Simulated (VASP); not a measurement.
# In4Cl (Pm-3m) in VASP: relaxation of cell and atoms with PBE

Aim: the relaxation of cell and atoms of In4Cl with PBE.

Everything below comes from runs of VASP 6.6.1. Logs are shortened: lines on timing, memory, paths and dates and some standing lists are left out, and cuts for length are marked.

## 1. The cell of the first run

The structure is cubic, space group Pm-3m (No. 221). Conventional cell: a = 5.316 Å, b = 5.316 Å, c = 5.316 Å, α = 90.00°, β = 90.00°, γ = 90.00°. Within 3.5 Å of In (site symmetry 4/mmm) lie 2 In at 2.66 Å. Within 3.5 Å of In (site symmetry m-3m) lie 6 In at 2.66 Å. Within 4.9 Å of Cl (site symmetry m-3m) lie 20 In at 3.76 to 4.60 Å.

The cell was generated, and may not be a known phase.

## 2. Relaxation of cell and atoms, PBE

INCAR

```
SYSTEM = In4Cl
PREC = Accurate
ENCUT = 500
EDIFF = 1E-7
ISMEAR = 0
SIGMA = 0.2
LREAL = .False.
LASPH = .True.
NELM = 120
ALGO = Normal
ISIF = 3
LWAVE = .False.
LCHARG = .False.
GGA = PE
IBRION = 2
NSW = 36
EDIFFG = -0.08
GGA_COMPAT = .False.
NELMIN = 4
```

KPOINTS

```
Automatic mesh
0
Gamma
  3 3 3
  0 0 0
```

POSCAR

```
In4Cl
1.0
    5.3159485800      0.0000000000      0.0000000000
    0.0000000000      5.3159485800      0.0000000000
    0.0000000000      0.0000000000      5.3159485800
In Cl
4 1
Direct
    0.5000000000      0.0000000000      0.0000000000
    0.0000000000      0.5000000000      0.0000000000
    0.0000000000      0.0000000000      0.5000000000
    0.0000000000      0.0000000000      0.0000000000
    0.5000000000      0.5000000000      0.5000000000
```

Potentials or basis: VASP PAW PBE potentials, release 64 (In_d, Cl).

Started as:

```bash
$ cat potpaw_PBE.64/In_d/POTCAR potpaw_PBE.64/Cl/POTCAR > POTCAR
$ mpirun -np 1 vasp_std > vasp.out
```

OUTCAR:

```text
SYSTEM = In4Cl
   PREC = Accurate
   ENCUT = 500
   EDIFF = 1E-7
   ISMEAR = 0
   LREAL = .False.
   LASPH = .True.
   NELM = 120
   ISIF = 3
   GGA = PE
   IBRION = 2
   NSW = 36
   EDIFFG = -0.08
   NELMIN = 4

 ion  position               nearest neighbor table
   1  0.500  0.000  0.000-   4 2.66   4 2.66   2 3.76   3 3.76   2 3.76   2 3.76   3 3.76   3 3.76
                             3 3.76   2 3.76
   2  0.000  0.500  0.000-   4 2.66   4 2.66   1 3.76   3 3.76   1 3.76   3 3.76   3 3.76   3 3.76
                             1 3.76   1 3.76
   3  0.000  0.000  0.500-   4 2.66   4 2.66   1 3.76   1 3.76   2 3.76   2 3.76   2 3.76   2 3.76
                             1 3.76   1 3.76
   4  0.000  0.000  0.000-   1 2.66   2 2.66   3 2.66   3 2.66   2 2.66   1 2.66
   5  0.500  0.500  0.500-

  LATTYP: Found a simple cubic cell.
 ALAT       =     5.3159485800

  Lattice vectors:

 A1 = (   5.3159485800,   0.0000000000,   0.0000000000)
 A2 = (   0.0000000000,   5.3159485800,   0.0000000000)
 A3 = (   0.0000000000,   0.0000000000,   5.3159485800)

Analysis of symmetry for initial positions (statically):
=====================================================================
 Subroutine PRICEL returns:
 Original cell was already a primitive cell.

 Routine SETGRP: Setting up the symmetry group for a
 simple cubic supercell.

 Subroutine GETGRP returns: Found 48 space group operations
 (whereof 48 operations were pure point group operations)
 out of a pool of 48 trial point group operations.

The static configuration has the point symmetry O_h .

Analysis of symmetry for dynamics (positions and initial velocities):
=====================================================================
 Subroutine PRICEL returns:
 Original cell was already a primitive cell.

 Routine SETGRP: Setting up the symmetry group for a
 simple cubic supercell.

 Subroutine GETGRP returns: Found 48 space group operations
 (whereof 48 operations were pure point group operations)
 out of a pool of 48 trial point group operations.

The dynamic configuration has the point symmetry O_h .

 Subroutine INISYM returns: Found 48 space group operations
 (whereof 48 operations are pure point group operations),
 and found     1 'primitive' translations

----------------------------------------------------------------------------------------

                                     Primitive cell

  volume of cell :     150.2250

  direct lattice vectors                    reciprocal lattice vectors
     5.315948580  0.000000000  0.000000000     0.188113181  0.000000000  0.000000000
     0.000000000  5.315948580  0.000000000     0.000000000  0.188113181  0.000000000
     0.000000000  0.000000000  5.315948580     0.000000000  0.000000000  0.188113181

  length of vectors
     5.315948580  5.315948580  5.315948580     0.188113181  0.188113181  0.188113181
[... 55 lines left out ...]
   NGXF,Y,Z  is equivalent  to a cutoff of  25.02, 25.02, 25.02 a.u.
 SYSTEM =  In4Cl
   PREC   = accura    normal or accurate (medium, high low for compatibility)
   ISTART =      0    job   : 0-new  1-cont  2-samecut
   ICHARG =      2    charge: 1-file 2-atom 10-const
   ISPIN  =      1    spin polarized calculation?
   LNONCOLLINEAR =      F non collinear calculations
   LSORBIT =      F    spin-orbit coupling
   LASPH  =      T    aspherical Exc in radial PAW
   ENCUT  =  500.0 eV  36.75 Ry    6.06 a.u.   9.69  9.69  9.69*2*pi/ulx,y,z
   NELM   =    120;   NELMIN=  4; NELMDL= -5     # of ELM steps
   EDIFF  = 0.1E-06   stopping-criterion for ELM
   LREAL  =      F    real-space projection
   EDIFFG = -.8E-01   stopping-criterion for IOM
   NSW    =     36    number of steps for IOM
   IBRION =      2    ionic relax: 0-MD 1-quasi-New 2-CG
   NFREE  =      1    steps in history (QN), initial steepest desc. (CG)
   ISIF   =      3    stress and relaxation
   ISYM   =      2    0-nonsym 1-usesym 2-fastsym
   POTIM  = 0.5000    time-step for ionic-motion
   TEBEG  =    0.0;   TEEND  =   0.0 temperature during run
   PSTRESS=    0.0 pullay stress
   NELECT =      59.0000    total number of electrons
   NUPDOWN=      -1.0000    fix difference up-down
   EMIN   =  10.00;   EMAX   =-10.00  energy-range for DOS
   EFERMI =   0.00;   METHOD = LEGACY
   ISMEAR =     0;   SIGMA  =   0.20  broadening in eV -4-tet -1-fermi 0-gaus
   EFERMI_NEDOS =   21; number of points for ismear=-14 and -15
   IALGO  =     38    algorithm
   IMIX   =      4    mixing-type and parameters
     AMIX     =   0.40;   BMIX     =  1.00
     AMIX_MAG =   1.60;   BMIX_MAG =  1.00
  volume/ion in A,a.u.               =      30.05       202.75
  Fermi-wavevector in a.u.,A,eV,Ry     =   1.198886  2.265567 19.556046  1.437329
  Thomas-Fermi vector in A             =   2.334764
   LORBIT       =      0    0 simple, 1 ext, 2 COOP (PROOUT), +10 PAW based schemes
   GGA     = PE    functional components
   LHFCALC =     F    Hartree Fock is set to
   AEXX    =    0.0000 exact exchange contribution
   IVDW    =     0    specifies the selected vdW correction
   LEPSILON=     F    determine dielectric tensor
   LRPA    =     F    only Hartree local field effects (RPA)
 conjugate gradient relaxation of ions
 non-spin polarized calculation
 Gauss-broadening in eV      SIGMA  =   0.20
  energy-cutoff  :      500.00
  volume of cell :      150.23
 maximum number of plane-waves:      3824
 NGX is ok and might be reduce to    40
   NGX = 19   NGY = 19   NGZ = 19

--------------------------------------- Ionic step        1  -------------------------------------------

 number of electron      59.0000049 magnetization

 Free energy of the ion-electron system (eV)
  ---------------------------------------------------
  ext. energy  EPLUGINS =         0.00000000
  ---------------------------------------------------
  free energy    TOTEN  =       -11.31487659 eV

  energy without entropy =      -11.25531988  energy(sigma->0) =      -11.28509823

 E-fermi :   5.2553     XC(G=0):  -9.0390

 val. band max:        5.0902966669   @ k =   0.3333   0.3333   0.0000
 cond. band min:       5.2582710635   @ k =   0.3333   0.3333   0.3333
 fundamental gap:      0.1679743966
 Fermi energy:         5.2552595664

 k-point     1 :       0.0000    0.0000    0.0000
  band No.  band energies     occupation
      1     -10.9273      2.00000
      2     -10.9273      2.00000
      3     -10.4146      2.00000
      4     -10.4146      2.00000
      5     -10.4146      2.00000
      6     -10.1604      2.00000
[... 218 lines left out ...]
--------------------------------------- Ionic step        3  -------------------------------------------

 number of electron      59.0000070 magnetization

 Free energy of the ion-electron system (eV)
  ---------------------------------------------------
  ext. energy  EPLUGINS =         0.00000000
  ---------------------------------------------------
  free energy    TOTEN  =       -11.98194286 eV

  energy without entropy =      -11.91179455  energy(sigma->0) =      -11.94686871

 E-fermi :   3.5671     XC(G=0):  -8.1040

 val. band max:        3.4489393487   @ k =   0.3333   0.3333   0.0000
 cond. band min:       3.5724413366   @ k =   0.3333   0.3333   0.3333
 fundamental gap:      0.1235019880
 Fermi energy:         3.5670788524

 k-point     1 :       0.0000    0.0000    0.0000
  band No.  band energies     occupation
      1     -12.1609      2.00000
      2     -12.1609      2.00000
      3     -11.8404      2.00000
      4     -11.8404      2.00000
      5     -11.8404      2.00000
      6     -11.7369      2.00000
[... 173 lines left out ...]
  FREE ENERGIE OF THE ION-ELECTRON SYSTEM (eV)
  ---------------------------------------------------
  free  energy   TOTEN  =       -11.9819428618 eV

  energy  without entropy=      -11.9117945544  energy(sigma->0) =      -11.94686871

 reached required accuracy - stopping structural energy minimisation
```

CONTCAR:

```text
In4Cl
   1.00000000000000
     5.7117991803520596    0.0000000000000000    0.0000000000000000
     0.0000000000000000    5.7117991803520587    0.0000000000000000
    -0.0000000000000000   -0.0000000000000000    5.7117991803520596
  In              Cl
     4     1
Direct
     0.5000000000000000    0.0000000000000000    0.0000000000000000
     0.0000000000000000    0.5000000000000000    0.0000000000000000
     0.0000000000000000    0.0000000000000000    0.5000000000000000
     0.0000000000000000    0.0000000000000000    0.0000000000000000
     0.5000000000000000    0.5000000000000000    0.5000000000000000

  0.00000000E+00  0.00000000E+00  0.00000000E+00
  0.00000000E+00  0.00000000E+00  0.00000000E+00
  0.00000000E+00  0.00000000E+00  0.00000000E+00
  0.00000000E+00  0.00000000E+00  0.00000000E+00
  0.00000000E+00  0.00000000E+00  0.00000000E+00
```

Wall time 96 s (1 thread of Intel Xeon 8481C, shared host); peak memory 0.24 GiB.

Results:

```
Free energy                           : -11.9819 eV
Relaxed volume                        : 37.27 Å³/atom
Relaxed cell                          : a = 5.712 Å, b = 5.712 Å, c = 5.712 Å, α = 90.00°, β = 90.00°, γ = 90.00°
Space group after relaxing (to 0.1 Å) : Pm-3m (No. 221)
Energy gained by relaxing             : 133.4 meV/atom
Ionic steps                           : 3
Pressure after relaxing               : -0.1 GPa
Band gap on the k mesh                : zero (an odd number of electrons rules out a gap without spin polarisation)
```

Step by step:
```tsv
step	energy change (eV)	largest force (eV/Å)	pressure (GPa)	volume (Å³)
1	0.0000	0.0000	7.34	150.23
2	-0.6627	0.0000	0.43	182.18
3	-0.6671	0.0000	-0.08	186.35
```

Final structure:
```
In Cl
1.0
     5.71180    0.00000    0.00000
     0.00000    5.71180    0.00000
     0.00000    0.00000    5.71180
In Cl
4 1
Direct
  0.50000 0.00000 0.00000
  0.00000 0.50000 0.00000
  0.00000 0.00000 0.50000
  0.00000 0.00000 0.00000
  0.50000 0.50000 0.50000
```

Caveat: the k points lie up to 0.37 Å⁻¹ apart in the final cell, too coarse for converged energies and pressures of a metal; the volume moved by over 15 % at a fixed basis, so the end points are rough; spin-orbit coupling is left out, which moves the levels of the heavy elements.

The gap in the log of VASP goes by the Fermi energy; the results here count the filled bands.